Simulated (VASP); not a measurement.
# Mo8H3C3S16 in VASP: settings compared, part 2 of 2

VASP 6.6.1.

## (3) Single point, PBEsol

The input, INCAR:

```
SYSTEM = Mo8H3C3S16
PREC = Accurate ; ENCUT = 520
EDIFF = 1E-6 ; ISMEAR = 0
SIGMA = 0.03 ; LREAL = Auto
LASPH = .TRUE. ; NELM = 120
ALGO = Normal ; ISIF = 2
LWAVE = .FALSE. ; LCHARG = .FALSE.
GGA = PS ; NBANDS = 259
GGA_COMPAT = .FALSE. ; NELMDL = -8
```

The input, KPOINTS:

```
Automatic mesh
0
G
  1 1 1
  0 0 0
```

The input, POSCAR:

```
Mo8H3C3S16
1.0
   12.6400000000      0.0000000000      0.0000000000
   -6.3200000000     10.9465611038      0.0000000000
    0.0000000000      0.0000000000     18.6300000000
Mo S C H
16 32 6 6
Direct
    0.0009032500      0.0004405800      0.2182415400
    0.0009123500      0.2505074200      0.2182441600
    0.0008268100      0.5004111000      0.2184897000
    0.0008303100      0.7504638200      0.2184889000
    0.2509162300      0.0005718900      0.2183407800
    0.2509076600      0.2504738900      0.2179266000
    0.2509197900      0.5003941600      0.2183242000
    0.2508578900      0.7504565200      0.2184838100
    0.5007908400      0.0004377200      0.2182439300
    0.5008277000      0.2504710800      0.2179316400
    0.5008286100      0.5004066900      0.2179132600
    0.5007913800      0.7504075100      0.2182272800
    0.7508630600      0.0004625500      0.2183249000
    0.7508519200      0.2505009000      0.2182472400
    0.7507174900      0.5003873300      0.2183341200
    0.7508490500      0.7504005200      0.2182324000
    0.1676714900      0.0841660300      0.3021191600
    0.1674678000      0.0835581100      0.1342282000
    0.1676937300      0.3335740000      0.3021113000
    0.1674674700      0.3339407700      0.1342210800
    0.1676330100      0.5836632800      0.3023718000
    0.1674698300      0.5838062000      0.1345678300
    0.1676191700      0.8340051000      0.3023809400
    0.1674719100      0.8337255000      0.1345708600
    0.4177415300      0.0841611500      0.3021228700
    0.4173534000      0.0835641900      0.1342300100
    0.4175315900      0.3338036600      0.3012626100
    0.4175255200      0.3337768600      0.1338445700
    0.4177570800      0.5836458600      0.3020974800
    0.4173529700      0.5838456600      0.1342082000
    0.4176358000      0.8338365900      0.3022877800
    0.4173301500      0.8337021700      0.1344086500
    0.6674478800      0.0838391100      0.3022035700
    0.6675184200      0.0837856400      0.1343860400
    0.6671368100      0.3335572100      0.3021196700
    0.6677368800      0.3339428800      0.1342304500
    0.6671290600      0.5836302100      0.3021063500
    0.6677435900      0.5838357700      0.1342135500
    0.6674477500      0.8336590300      0.3021885900
    0.6675296700      0.8338106900      0.1343744700
    0.9176469700      0.0838400700      0.3022029500
    0.9175196000      0.0837834100      0.1343832000
    0.9174513200      0.3336353000      0.3022978600
    0.9175958500      0.3339329400      0.1344194800
    0.9172855500      0.5836646700      0.3023762200
    0.9175787000      0.5838093000      0.1345750100
    0.9174324400      0.8338491400      0.3022916200
    0.9175993000      0.8337029900      0.1344108400
    0.4807635700      0.2696364700      0.4675365500
    0.3531421400      0.2064875900      0.4675008200
    0.2899248100      0.2709011700      0.4674900400
    0.3543909600      0.3985187600      0.4674666700
    0.4820224900      0.4616715100      0.4675033600
    0.5452263700      0.3972662300      0.4675112500
    0.5299954100      0.2192590700      0.4668043000
    0.3027955500      0.1068681900      0.4667741800
    0.1903177200      0.2214944500      0.4667240100
    0.3052162000      0.4489543900      0.4667278300
    0.5322371300      0.5612847300      0.4667615400
    0.6448380000      0.4465743500      0.4668023800
```

Potentials or basis: VASP PAW PBE potentials, release 64 (Mo_sv, S, C, H).

The run is started by

```sh
cat potpaw_PBE.64/Mo_sv/POTCAR potpaw_PBE.64/S/POTCAR potpaw_PBE.64/C/POTCAR potpaw_PBE.64/H/POTCAR > POTCAR
mpirun -np 1 vasp_gam > vasp.out
```

OUTCAR:

```text
SYSTEM = Mo8H3C3S16
   PREC = Accurate
   ENCUT = 520
   EDIFF = 1E-6
   ISMEAR = 0
   LREAL = Auto
   LASPH = .TRUE.
   NELM = 120
   ISIF = 2
   GGA = PS
   NELMDL = -8

 ion  position               nearest neighbor table
   1  0.001  0.000  0.218-  48 2.40  42 2.40  18 2.40  17 2.40  41 2.40  47 2.40   4 3.16   5 3.16
                             6 3.16  16 3.16  13 3.16   2 3.16
   2  0.001  0.251  0.218-  44 2.40  42 2.40  19 2.40  20 2.40  41 2.40  43 2.40   3 3.16   7 3.16
                             6 3.16  13 3.16  14 3.16   1 3.16
[... 602 lines left out ...]
  Total      -14.9290966    -14.9316143    -12.8827133     -0.0054408      0.0068313      0.0161845
  in kB       -9.2791133     -9.2806782     -8.0071929     -0.0033817      0.0042460      0.0100594
  external PRESSURE =      -8.8556614 kB  Pullay stress =       0.0000000 kB

 VOLUME and BASIS-vectors are now :
 -----------------------------------------------------------------------------
  energy-cutoff  :      520.00
  volume of cell :     2577.73
      direct lattice vectors                 reciprocal lattice vectors
    12.640000000  0.000000000  0.000000000     0.079113924  0.045676445  0.000000000
    -6.320000000 10.946561104  0.000000000     0.000000000  0.091352891  0.000000000
     0.000000000  0.000000000 18.630000000     0.000000000  0.000000000  0.053676865

 POSITION                                       TOTAL-FORCE (eV/Angst)
 -----------------------------------------------------------------------------------
      0.00863      0.00482      4.06584        -0.006722     -0.003890     -0.005611
     -1.57167      2.74219      4.06589        -0.007394     -0.003727     -0.005896
     -3.15215      5.47778      4.07046         0.001604      0.000812     -0.004035
     -4.73244      8.21500      4.07045         0.000242     -0.000205     -0.003915
      3.16797      0.00626      4.06769        -0.001207     -0.009146     -0.012197
      1.58848      2.74183      4.05997        -0.008250     -0.003765     -0.024783
[... 52 lines left out ...]
      3.18016      6.14414      8.69577         0.005878      0.133369      0.014839
      5.32840      4.88845      8.69653         0.117066      0.067446      0.015095
 -----------------------------------------------------------------------------------
    total drift:                               -0.028105     -0.021175      0.050412

  FREE ENERGIE OF THE ION-ELECTRON SYSTEM (eV)
  ---------------------------------------------------
  free  energy   TOTEN  =      -453.2971057196 eV

  energy  without entropy=     -453.2971057196  energy(sigma->0) =     -453.29710572
```

OSZICAR:

```text
N       E                     dE             d eps       ncg     rms          rms(c)
DAV:   1     0.452409580708E+04    0.45241E+04   -0.25158E+05   646   0.151E+03
DAV:   2    -0.389443534877E+02   -0.45630E+04   -0.44574E+04   641   0.356E+02
DAV:   3    -0.463964380382E+03   -0.42502E+03   -0.41975E+03   604   0.975E+01
[... 26 lines left out ...]
DAV:  30    -0.453297086173E+03   -0.16201E-04   -0.15501E-07   380   0.996E-04    0.878E-04
DAV:  31    -0.453297098900E+03   -0.12727E-04   -0.29403E-07   380   0.723E-04    0.345E-04
DAV:  32    -0.453297103482E+03   -0.45819E-05    0.43237E-08   364   0.427E-04    0.198E-04
DAV:  33    -0.453297104987E+03   -0.15052E-05    0.19770E-07   348   0.302E-04    0.163E-04
DAV:  34    -0.453297105720E+03   -0.73220E-06    0.21440E-07   340   0.243E-04
   1 F= -.45329711E+03 E0= -.45329711E+03  d E =-.398765E-21
```

It took 66 min on 1 thread of Intel Xeon 8259CL, shared host; peak memory 2.1 GiB.

What came out:

```
Free energy            : -453.2971 eV
Largest force          : 0.269 eV/Å
Band gap on the k mesh : 2.21 eV
```

Forces in eV/Å, atoms in the order of the input:
```
Mo  -0.007 -0.004 -0.006
Mo  -0.007 -0.004 -0.006
Mo   0.002  0.001 -0.004
Mo   0.000  0.000 -0.004
Mo  -0.001 -0.009 -0.012
Mo  -0.008 -0.004 -0.025
Mo  -0.008  0.004 -0.012
Mo   0.001  0.001 -0.004
Mo   0.005 -0.004 -0.006
Mo   0.007 -0.004 -0.025
Mo   0.000  0.009 -0.025
Mo  -0.001  0.008 -0.006
Mo  -0.002 -0.001 -0.002
Mo   0.008 -0.002 -0.006
Mo   0.010  0.004 -0.012
Mo   0.002  0.008 -0.006
S   -0.002 -0.001 -0.264
S   -0.001 -0.001  0.261
S   -0.002 -0.001 -0.263
S   -0.002  0.000  0.261
S   -0.006  0.003 -0.268
S   -0.002  0.000  0.263
S    0.000 -0.007 -0.268
S    0.000 -0.001  0.263
S    0.004 -0.001 -0.264
S    0.001 -0.002  0.261
S   -0.001 -0.001 -0.193
S   -0.001  0.000  0.259
S    0.000  0.003 -0.262
S   -0.001  0.001  0.262
S    0.002  0.001 -0.266
S    0.000  0.000  0.263
S    0.005 -0.003 -0.268
S    0.002 -0.001  0.263
S    0.002 -0.001 -0.263
S    0.002  0.000  0.261
S    0.000  0.003 -0.262
S    0.001  0.003  0.262
S    0.000  0.006 -0.268
S    0.000  0.001  0.262
S   -0.005 -0.002 -0.269
S   -0.001  0.000  0.263
S   -0.001 -0.001 -0.266
S    0.000  0.000  0.262
S    0.005  0.003 -0.267
S    0.000  0.000  0.263
S   -0.001  0.000 -0.266
S    0.000  0.000  0.262
C   -0.204  0.117  0.009
C   -0.003  0.227  0.009
C    0.209  0.110  0.007
C    0.199 -0.114  0.011
C   -0.005 -0.226  0.009
C   -0.199 -0.123  0.008
H    0.118 -0.064  0.016
H    0.003 -0.132  0.016
H   -0.119 -0.062  0.015
H   -0.119  0.063  0.015
H    0.006  0.133  0.015
H    0.117  0.067  0.015
```

Caveat: the k points lie up to 0.57 Å⁻¹ apart; the PAW data sets were made with another functional, which shifts forces and pressure a little.
